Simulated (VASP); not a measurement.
# WSe2: single point with PBEsol

WSe2, a slab with vacuum:

```xyz
3
Lattice="3.3202 0.0000 0.0000 -1.6601 2.8754 0.0000 0.0000 0.0000 26.7129" Properties=species:S:1:pos:R:3 pbc="T T T"
W     1.6601    0.9585   13.3564
Se    0.0000    1.9169   15.0346
Se    0.0000    1.9169   11.6782
```

```json
{
  "Program": "VASP 6.6.1",
  "Task": "single point",
  "Functional": "PBEsol",
  "Potentials or basis": "VASP PAW PBE potentials, release 64 (W_sv, Se)",
  "Cutoff": "400 eV",
  "k mesh": "12 × 12 × 1",
  "Occupations": "gaussian, width 0.02 eV",
  "Spin": "no spin polarisation"
}
```

The largest force is 0.361 eV/Å. The band gap on the k mesh is 1.54 eV.

Forces on the atoms (eV/Å):
```
W    0.000  0.000  0.000
Se   0.000  0.000 -0.361
Se   0.000  0.000  0.361
```

Levels at points of the mesh, in eV from the valence-band top:
| k point | band 11 | band 12 | band 13 | band 14 | band 15 | band 16 |
| --- | --- | --- | --- | --- | --- | --- |
| (0.00, 0.00, 0.00) | -1.22 | -1.22 | -0.31 | 2.91 | 2.91 | 3.08 |
| (0.50, 0.00, 0.00) | -2.10 | -0.98 | -0.93 | 2.35 | 2.71 | 3.66 |

It took 3.3 min on 1 thread of Intel Xeon 8481C, with other jobs on the host, peak memory 0.33 GiB.

Caveat: the PAW data sets were made with another functional, which shifts forces and pressure a little; spin-orbit coupling is left out, which moves the levels of the heavy elements.
